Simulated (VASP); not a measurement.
# TiN (Fm-3m) in VASP: single point with r2SCAN

Aim: the single point of TiN with r2SCAN.

Everything below comes from runs of VASP 6.6.1. Logs are shortened: lines on timing, memory, paths and dates and some standing lists are left out, and cuts for length are marked.

### Step 1. The cell of the first run

It takes space group Fm-3m (No. 225, cubic). Conventional cell: a = 4.400 Å, b = 4.400 Å, c = 4.400 Å, α = 90.00°, β = 90.00°, γ = 90.00°. Ti (site symmetry m-3m) has 6 N at 2.20 Å within 2.9 Å. N (site symmetry m-3m) has 6 Ti at 2.20 Å within 2.9 Å.

### Step 2. Single point, r2SCAN, collinear spin

The input, POSCAR:

```
TiN
1.0
    0.0000000000      2.2000000000      2.2000000000
    2.2000000000      0.0000000000      2.2000000000
    2.2000000000      2.2000000000      0.0000000000
Ti N
1 1
Direct
    0.0000000000      0.0000000000      0.0000000000
    0.5000000000      0.5000000000      0.5000000000
```

The input, INCAR.step1:

```
  ALGO = Normal
  EDIFF = 1E-5
  ENCUT = 660
  GGA = PE
  GGA_COMPAT = False
  ISMEAR = -1
  ISPIN = 2
  LASPH = True
  LCHARG = False
  LMAXMIX = 4
  LREAL = False
  LWAVE = True
  MAGMOM = 1 0
  NBANDS = 20
  NELM = 200
  PREC = Accurate
  SIGMA = 0.1
```

The input, INCAR.step2:

```
  ALGO = Normal
  EDIFF = 1E-6
  ENCUT = 660
  GGA_COMPAT = False
  ISIF = 2
  ISMEAR = -1
  ISPIN = 2
  ISTART = 1
  LASPH = True
  LCHARG = False
  LMAXMIX = 4
  LMIXTAU = True
  LORBIT = 11
  LREAL = False
  LWAVE = False
  MAGMOM = 1 0
  METAGGA = R2SCAN
  NBANDS = 20
  NELM = 200
  PREC = Accurate
  SIGMA = 0.1
```

The input, KPOINTS:

```
k-points
0
Gamma
  9 9 9
```

Potentials or basis: VASP PAW PBE potentials, release 64 (Ti_sv, N).

Started as:

```sh
cat potpaw_PBE.64/Ti_sv/POTCAR potpaw_PBE.64/N/POTCAR > POTCAR
cp INCAR.step1 INCAR
mpirun -np 1 vasp_std > vasp.out
cp INCAR.step2 INCAR
mpirun -np 1 vasp_std > vasp.out
```

OUTCAR:

```text
EDIFF = 1E-6
   ENCUT = 660
   ISIF = 2
   ISMEAR = -1
   ISPIN = 2
   ISTART = 1
   LASPH = True
   LORBIT = 11
   LREAL = False
   METAGGA = R2SCAN
   NELM = 200
   PREC = Accurate

 ion  position               nearest neighbor table
   1  0.000  0.000  0.000-   2 2.20   2 2.20   2 2.20   2 2.20   2 2.20   2 2.20
   2  0.500  0.500  0.500-   1 2.20   1 2.20   1 2.20   1 2.20   1 2.20   1 2.20

  LATTYP: Found a face centered cubic cell.
 ALAT       =     4.4000000000

  Lattice vectors:

 A1 = (   0.0000000000,   2.2000000000,   2.2000000000)
 A2 = (   2.2000000000,   0.0000000000,   2.2000000000)
 A3 = (   2.2000000000,   2.2000000000,   0.0000000000)

Analysis of symmetry for initial positions (statically):
=====================================================================
 Subroutine PRICEL returns:
 Original cell was already a primitive cell.

 Routine SETGRP: Setting up the symmetry group for a
 face centered cubic supercell.

 Subroutine GETGRP returns: Found 48 space group operations
 (whereof 48 operations were pure point group operations)
 out of a pool of 48 trial point group operations.

The static configuration has the point symmetry O_h .

Analysis of symmetry for dynamics (positions and initial velocities):
=====================================================================
 Subroutine PRICEL returns:
 Original cell was already a primitive cell.

 Routine SETGRP: Setting up the symmetry group for a
 face centered cubic supercell.

 Subroutine GETGRP returns: Found 48 space group operations
 (whereof 48 operations were pure point group operations)
 out of a pool of 48 trial point group operations.

The dynamic configuration has the point symmetry O_h .

Analysis of structural, dynamic, and magnetic symmetry:
=====================================================================
 Subroutine PRICEL returns:
 Original cell was already a primitive cell.

 Routine SETGRP: Setting up the symmetry group for a
 face centered cubic supercell.

 Subroutine GETGRP returns: Found 48 space group operations
 (whereof 48 operations were pure point group operations)
 out of a pool of 48 trial point group operations.

The overall configuration has the point symmetry O_h .

 Subroutine INISYM returns: Found 48 space group operations
 (whereof 48 operations are pure point group operations),
 and found     1 'primitive' translations

----------------------------------------------------------------------------------------

                                     Primitive cell

  volume of cell :      21.2960

  direct lattice vectors                    reciprocal lattice vectors
     0.000000000  2.200000000  2.200000000    -0.227272727  0.227272727  0.227272727
     2.200000000  0.000000000  2.200000000     0.227272727 -0.227272727  0.227272727
     2.200000000  2.200000000  0.000000000     0.227272727  0.227272727 -0.227272727

  length of vectors
     3.111269837  3.111269837  3.111269837     0.393647911  0.393647911  0.393647911

  position of ions in fractional coordinates (direct lattice)
     0.000000000  0.000000000  0.000000000
     0.500000000  0.500000000  0.500000000

  ion indices of the primitive-cell ions
   primitive index   ion index
                 1           1
                 2           2

----------------------------------------------------------------------------------------

 KPOINTS: k-points

Automatic generation of k-mesh.
 Grid dimensions read from file:
 generate k-points for:    9    9    9

 Generating k-lattice:

  Cartesian coordinates                     Fractional coordinates (reciprocal lattice)
    -0.025252525  0.025252525  0.025252525     0.111111111  0.000000000  0.000000000
     0.025252525 -0.025252525  0.025252525     0.000000000  0.111111111  0.000000000
     0.025252525  0.025252525 -0.025252525     0.000000000  0.000000000  0.111111111

  Length of vectors
     0.043738657  0.043738657  0.043738657

  Shift w.r.t. Gamma in fractional coordinates (k-lattice)
     0.000000000  0.000000000  0.000000000

 Subroutine IBZKPT returns following result:
 ===========================================

 Found     35 irreducible k-points:

 Following reciprocal coordinates:
            Coordinates               Weight
  0.000000  0.000000  0.000000      1.000000
  0.111111  0.000000  0.000000      8.000000
  0.222222  0.000000  0.000000      8.000000
  0.333333  0.000000  0.000000      8.000000
  0.444444  0.000000  0.000000      8.000000
  0.111111  0.111111  0.000000      6.000000
[... 16 lines left out ...]
 -0.333333  0.333333  0.000000     12.000000
  0.444444  0.444444  0.000000      6.000000
 [... further k-points ...]
   k-points           NKPTS =     35   k-points in BZ     NKDIM =     35   number of bands    NBANDS=     20
   number of dos      NEDOS =    301   number of ions     NIONS =      2
   total plane-waves  NPLWV =  21952
   dimension x,y,z NGX =    28 NGY =   28 NGZ =   28
   dimension x,y,z NGXF=    56 NGYF=   56 NGZF=   56
   ions per type =               1   1
   NGX,Y,Z   is equivalent  to a cutoff of  14.96, 14.96, 14.96 a.u.
   NGXF,Y,Z  is equivalent  to a cutoff of  29.92, 29.92, 29.92 a.u.
 SYSTEM =  unknown system
   PREC   = accura    normal or accurate (medium, high low for compatibility)
   ISTART =      1    job   : 0-new  1-cont  2-samecut
   ICHARG =      0    charge: 1-file 2-atom 10-const
   ISPIN  =      2    spin polarized calculation?
   LNONCOLLINEAR =      F non collinear calculations
   LSORBIT =      F    spin-orbit coupling
   LASPH  =      T    aspherical Exc in radial PAW
   ENCUT  =  660.0 eV  48.51 Ry    6.96 a.u.   6.52  6.52  6.52*2*pi/ulx,y,z
   NELM   =    200;   NELMIN=  2; NELMDL=  0     # of ELM steps
   EDIFF  = 0.1E-05   stopping-criterion for ELM
   LREAL  =      F    real-space projection
   EDIFFG = 0.1E-04   stopping-criterion for IOM
   NSW    =      0    number of steps for IOM
   IBRION =     -1    ionic relax: 0-MD 1-quasi-New 2-CG
   NFREE  =      0    steps in history (QN), initial steepest desc. (CG)
   ISIF   =      2    stress and relaxation
   ISYM   =      2    0-nonsym 1-usesym 2-fastsym
   POTIM  = 0.5000    time-step for ionic-motion
   TEBEG  =    0.0;   TEEND  =   0.0 temperature during run
   PSTRESS=    0.0 pullay stress
   NELECT =      17.0000    total number of electrons
   NUPDOWN=      -1.0000    fix difference up-down
   EMIN   =  10.00;   EMAX   =-10.00  energy-range for DOS
   EFERMI =   0.00;   METHOD = LEGACY
   ISMEAR =    -1;   SIGMA  =   0.10  broadening in eV -4-tet -1-fermi 0-gaus
   EFERMI_NEDOS =   21; number of points for ismear=-14 and -15
   IALGO  =     38    algorithm
   IMIX   =      4    mixing-type and parameters
     AMIX     =   0.40;   BMIX     =  1.00
     AMIX_MAG =   1.60;   BMIX_MAG =  1.00
  volume/ion in A,a.u.               =      10.65        71.86
  Fermi-wavevector in a.u.,A,eV,Ry     =   1.518653  2.869837 31.379197  2.306306
  Thomas-Fermi vector in A             =   2.627744
   LORBIT       =     11    0 simple, 1 ext, 2 COOP (PROOUT), +10 PAW based schemes
   METAGGA = R2SCAN    functional components
   LHFCALC =     F    Hartree Fock is set to
   AEXX    =    0.0000 exact exchange contribution
   IVDW    =     0    specifies the selected vdW correction
   LEPSILON=     F    determine dielectric tensor
   LRPA    =     F    only Hartree local field effects (RPA)
 spin polarized calculation
  energy-cutoff  :      660.00
  volume of cell :       21.30
 maximum number of plane-waves:       869
 NGX is ok and might be reduce to    28

 number of electron      16.9999999 magnetization      -0.0000021

 number of electron      16.9999999 magnetization       0.0000001

 Free energy of the ion-electron system (eV)
  ---------------------------------------------------
  ext. energy  EPLUGINS =         0.00000000
  ---------------------------------------------------
  free energy    TOTEN  =       -25.83840623 eV

  energy without entropy =      -25.80917709  energy(sigma->0) =      -25.82379166

 E-fermi :  10.1520     XC(G=0): -13.2104

 val. band max:       10.0796068397   @ k =   0.1111   0.0000   0.0000
 cond. band min:      10.2019431294   @ k =   0.4444   0.2222   0.1111
 fundamental gap:      0.1223362897
 Fermi energy:        10.1519960354

 spin component 1

 k-point     1 :       0.0000    0.0000    0.0000
  band No.  band energies     occupation
      1     -50.3531      1.00000
      2     -25.3522      1.00000
      3     -25.3522      1.00000
      4     -25.3522      1.00000
      5      -7.3571      1.00000
      6       7.9908      1.00000
[... 12 lines left out ...]
     19      36.0632      0.00000
     20      36.0742      0.00000
[... 507 lines left out ...]
 k-point    24 :       0.4444    0.4444    0.0000
  band No.  band energies     occupation
      1     -50.2773      1.00000
      2     -25.6999      1.00000
      3     -25.4872      1.00000
      4     -25.4872      1.00000
      5      -6.0653      1.00000
      6       4.1696      1.00000
[... 12 lines left out ...]
     19      36.1205      0.00000
     20      38.3022      0.00000

 [... further k-points ...]

 spin component 2

 k-point     1 :       0.0000    0.0000    0.0000
  band No.  band energies     occupation
      1     -50.3531      1.00000
      2     -25.3522      1.00000
      3     -25.3522      1.00000
      4     -25.3522      1.00000
      5      -7.3571      1.00000
      6       7.9908      1.00000
[... 12 lines left out ...]
     19      36.0632      0.00000
     20      36.0632      0.00000
[... 507 lines left out ...]
 k-point    24 :       0.4444    0.4444    0.0000
  band No.  band energies     occupation
      1     -50.2773      1.00000
      2     -25.6999      1.00000
      3     -25.4872      1.00000
      4     -25.4872      1.00000
      5      -6.0653      1.00000
      6       4.1696      1.00000
[... 12 lines left out ...]
     19      36.1205      0.00000
     20      38.3022      0.00000

 [... further k-points ...]

------------------------ aborting loop because EDIFF is reached ----------------------------------------

  FORCE on cell =-STRESS in cart. coord.  units (eV):
  Direction    XX          YY          ZZ          XY          YZ          ZX
  --------------------------------------------------------------------------------------
  -------------------------------------------------------------------------------------
  Total       -3.4295965     -3.4295965     -3.4295965      0.0000000     -0.0000000      0.0000000
  in kB     -258.0213041   -258.0213041   -258.0213041      0.0000000     -0.0000000      0.0000000
  external PRESSURE =    -258.0213041 kB  Pullay stress =       0.0000000 kB

 VOLUME and BASIS-vectors are now :
 -----------------------------------------------------------------------------
  energy-cutoff  :      660.00
  volume of cell :       21.30
      direct lattice vectors                 reciprocal lattice vectors
     0.000000000  2.200000000  2.200000000    -0.227272727  0.227272727  0.227272727
     2.200000000  0.000000000  2.200000000     0.227272727 -0.227272727  0.227272727
     2.200000000  2.200000000  0.000000000     0.227272727  0.227272727 -0.227272727

 POSITION                                       TOTAL-FORCE (eV/Angst)
 -----------------------------------------------------------------------------------
      0.00000      0.00000      0.00000        -0.000000      0.000000     -0.000000
      2.20000      2.20000      2.20000         0.000000     -0.000000      0.000000
 -----------------------------------------------------------------------------------
    total drift:                                0.000000      0.000000      0.000000

  FREE ENERGIE OF THE ION-ELECTRON SYSTEM (eV)
  ---------------------------------------------------
  free  energy   TOTEN  =       -25.8384062339 eV

  energy  without entropy=      -25.8091770877  energy(sigma->0) =      -25.82379166

 total charge

# of ion       s       p       d       tot
------------------------------------------
    1        2.158   6.175   1.823  10.155
    2        1.244   2.465   0.000   3.709
--------------------------------------------------
tot          3.402   8.640   1.823  13.864

 magnetization (x)

# of ion       s       p       d       tot
------------------------------------------
    1        0.000  -0.000  -0.000  -0.000
    2        0.000   0.000   0.000   0.000
--------------------------------------------------
tot          0.000   0.000  -0.000  -0.000
```

Run time: 2.8 min. Hardware: 1 thread of Intel Xeon 8481C, shared host; peak memory 0.21 GiB.

What came out:

- Free energy: -25.8384 eV
- Pressure: -25.8 GPa
- Net moment: 0.00 μB per cell
- Valence electrons inside the program's atomic spheres: Ti 10.15; N 3.71

Levels at points of the mesh, in eV from the Fermi level:
Spin up:
| k point | band 7 | band 8 | band 9 | band 10 | band 11 | band 12 |
| --- | --- | --- | --- | --- | --- | --- |
| (0.00, 0.00, 0.00) | -2.16 | -2.16 | -0.49 | -0.49 | -0.49 | 0.53 |
Spin down:
```tsv
k point	band 7	band 8	band 9	band 10	band 11	band 12
(0.00, 0.00, 0.00)	-2.16	-2.16	-0.49	-0.49	-0.49	0.53
```

Caveat: the cell stands under tension; the PAW data sets were made with another functional, which shifts forces and pressure a little.
